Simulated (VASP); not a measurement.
Crystal: Fe.

```
Fe
1.0
    -1.43330    1.43330    1.43330
     1.43330   -1.43330    1.43330
     1.43330    1.43330   -1.43330
Fe
1
Direct
  0.00000 0.00000 0.00000
```

Base run:

```yaml
Program: VASP 6.6.1
Functional: PBE
Potentials_or_basis: VASP PAW PBE potentials, release 64 (Fe)
Cutoff: 600 eV
k_mesh: 13 × 13 × 13
Occupations: gaussian, width 0.05 eV
Spin: collinear spin, ferromagnetic start
Starting_moments: "[1.5] μB"
Fixed_moment: 1.5 μB
```

Its results: pressure -16.4 GPa; site moments Fe +1.52 μB.

Problem. The run is repeated on the same cell with these changes: fixed moment from 1.5 μB to 3.51 μB; moments at the start from [1.5] to [3.51]. What comes out?

Solution. Pressure 32.2 GPa; site moments Fe +3.39 μB.

Caveats: the total moment is fixed, so each spin has its own Fermi level and the state may be an excited one; the cell stands under tension (at least some runs); the cell stands under pressure (at least some runs).

Two timed runs behind this (PBE single point) took 22 s of wall time each, on one MPI rank of Intel Xeon (Emerald Rapids) or Intel Xeon 8481C. Launch command: `mpirun -np 1 vasp_std > vasp.out`. The hosts were shared with other jobs.
